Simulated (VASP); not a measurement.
Input of a VASP 6.6.1 run:

File INCAR:

```
PREC = Accurate
ENCUT = 520
EDIFF = 1E-7
ISMEAR = 0
SIGMA = 0.1
LREAL = F
LASPH = T
NELM = 100
ALGO = Normal
ISIF = 2
LWAVE = F
LCHARG = F
GGA = PE
NBANDS = 22
```

Contents of KPOINTS:

```
Automatic mesh
0
Gamma
  18 18 10
```

The input POSCAR:

```
ScGaN
1.0
    3.5336626312      0.0000000000      0.0000000000
   -1.7668313156      3.0602416070      0.0000000000
    0.0000000000      0.0000000000      4.9259884264
Sc Ga N
1 1 1
Direct
    0.6666666667      0.3333333333      0.5000000000
    0.0000000000      0.0000000000      0.0000000000
    0.3333333333      0.6666666667      0.5000000000
```

Potentials or basis: VASP PAW PBE potentials, release 64 (Sc_sv, Ga_d, N).

Run with:

```bash
$ cat potpaw_PBE.64/Sc_sv/POTCAR potpaw_PBE.64/Ga_d/POTCAR potpaw_PBE.64/N/POTCAR > POTCAR
$ mpirun -np 1 vasp_std > vasp.out
```

Task: Predict the pressure.

Result: 0.4 GPa.

Task: What does it give for the band gap on the k mesh?

Result: Zero (an odd number of electrons rules out a gap without spin polarisation).

Stress tensor (GPa, compression positive):
```
 0.58  0.00  0.00
 0.00  0.58  0.00
 0.00  0.00 -0.02
```

Cost: the PBE single point behind this (3 atoms in its input) took 4.6 min (wall time) on one MPI rank of Intel Xeon Platinum 8375C (Ice Lake). The host was shared with other jobs, which can slow a run.
